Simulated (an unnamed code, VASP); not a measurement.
**Ti: VASP beside the unnamed code**

```
Ti
1.0
     1.45022    2.51185    0.00000
     0.00000    0.00000    4.59099
     4.35065   -2.51185    0.00000
Ti
4
Direct
  0.50000 0.25000 0.83333
  0.00000 0.25000 0.33333
  0.50000 0.75000 0.16667
  0.00000 0.75000 0.66667
```

Alike in both runs: functional PBEsol; k mesh 14 × 10 × 8; occupations gaussian, width 0.1 eV; no spin polarisation.

The unnamed code relaxed the structure, and its values are those at the end. VASP's run is a single point on that final structure, the one shown.

|  | VASP | unnamed code |
| --- | --- | --- |
| version | VASP 6.6.1 | unnamed code |
| potentials or method | VASP PAW PBE potentials, release 64 (Ti_sv) | scalar-relativistic, plane waves, PAW |
| plane-wave cutoff (eV) | 520 | 420 |
| valence electrons in the cell | 48 | 48 |

```tsv
	VASP	unnamed code	unnamed code less VASP
gap on the k mesh at the Fermi level (eV)	none	none	-
pressure (GPa)	-0.3	0.0	+0.31
```

VASP's potentials were made for PBE, not for PBEsol. A gap of «none» marks a metal or a gap that the smearing closes.

Cost of the runs:

|  | VASP | unnamed code |
| --- | --- | --- |
| wall time | not given | 45 s |
| run on | 1 core | 1 thread |
| processor | Intel Xeon 6975P-C (Granite Rapids) | Arm Neoverse V2 |
| launch command | `mpirun -np 1 vasp_std > vasp.out` | `dft run input.yaml --threads 1 --pin off --max-ram 2560MiB --backend cpu --events-out ev --progress --plain --runs-dir out` |

Each run was timed once on a host shared with other jobs, which can slow it. The unnamed code's time covers its whole relaxation, of 2 steps. The unnamed code was a development build. These times show the scale of the cost.
